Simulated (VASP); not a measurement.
A run of VASP 6.6.1 is set up as follows.

Contents of INCAR:

```
PREC     = Accurate       # precision mode
ENCUT    = 400            # plane-wave cutoff, eV
EDIFF    = 1E-6           # SCF threshold, eV
ISMEAR   = 0              # smearing method
SIGMA    = 0.04           # smearing width, eV
LREAL    = False          # projectors in reciprocal space
LASPH    = True           # aspherical terms in the spheres
NELM     = 120            # most SCF steps
ALGO     = Normal         # electronic algorithm
ISIF     = 2              # what is computed and relaxed
LWAVE    = False          # write WAVECAR
LCHARG   = False          # write CHGCAR
LDIPOL   = True         
IDIPOL   = 3            
DIPOL    = 0.5 0.5 0.367
GGA      = PS             # functional
NBANDS   = 20             # bands
GGA_COMPAT= False        
NELMDL   = -8
```

File KPOINTS:

```
Automatic mesh
0
Gamma
  12 12 1
```

File POSCAR:

```
WS2
1.0
    3.1763156422      0.0000000000      0.0000000000
   -1.5881578211      2.7507700366      0.0000000000
    0.0000000000      0.0000000000     24.9400000000
S W
2 1
Direct
    0.6666666667      0.3333333333      0.3042525533
    0.6666666667      0.3333333333      0.4290250376
    0.3333333333      0.6666666667      0.3666356511
```

Potentials or basis: VASP PAW PBE potentials, release 64 (S, W_sv).

The run is started by

```bash
$ cat potpaw_PBE.64/S/POTCAR potpaw_PBE.64/W_sv/POTCAR > POTCAR
$ mpirun -np 1 vasp_std > vasp.out
```

(1) Predict the band gap on the k mesh.

(2) Estimate the largest force.

Answers

(1) 1.80 eV.

(2) 0.019 eV/Å.

Caveat: the PAW data sets were made with another functional, which shifts forces and pressure a little; spin-orbit coupling is left out, which moves the levels of the heavy elements.

Time and hardware: the PBEsol single point behind this (3 atoms in its input) took 97 s of wall time on one MPI rank of Intel Xeon (Emerald Rapids). The host was shared with other jobs, which can slow a run.
